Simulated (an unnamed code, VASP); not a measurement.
## One calculation of Tl2S3, two programs

```xyz
5
Lattice="4.2999 0.0000 0.0000 0.0000 4.2999 0.0000 0.0000 0.0000 8.6514" Properties=species:S:1:pos:R:3 pbc="T T T"
Tl    0.0000    2.1499    0.0000
Tl    2.1499    0.0000    0.0000
S     0.0000    0.0000    1.9583
S     0.0000    0.0000    6.6931
S     2.1499    2.1499    4.3257
```

Alike in both runs: task single point; functional PBE; k mesh 4 × 4 × 2; occupations gaussian, width 0.1 eV; no spin polarisation.

|  | VASP | unnamed code |
| --- | --- | --- |
| version | VASP 6.6.1 | unnamed code |
| potentials or method | VASP PAW PBE potentials, release 64 (Tl_d, S) | scalar-relativistic, plane waves, PAW |
| plane-wave cutoff (eV) | 520 | 420 |
| valence electrons in the cell | 44 | 44 |

|  | VASP | unnamed code | unnamed code less VASP |
| --- | --- | --- | --- |
| gap on the k mesh at the Fermi level (eV) | none | none | - |
| pressure (GPa) | -0.5 | -0.4 | +0.05 |
| traceless stress, the component that is largest in VASP (GPa) | -3.44 | -3.43 | +0.004 |
| rms of the force components (eV/Å) | 0.039 | 0.039 | -0.0003 |

Atom by atom the forces differ by 0.000 eV/Å (rms over components). A gap of «none» marks a metal or a gap that the smearing closes.

The k mesh is coarse, so the values compare programs but aren't converged. Neither program's run includes spin-orbit coupling.

Time and hardware:

- unnamed code: 3.1 s of wall time on 1 thread of an Arm Neoverse V1, started by `dft run input.yaml --threads 1 --pin off --max-ram 2560MiB --backend cpu --events-out ev --progress --plain --runs-dir out`.

Each run was timed once on a host shared with other jobs, which can slow it. A run may also have computed things that aren't shown. The unnamed code was a development build.
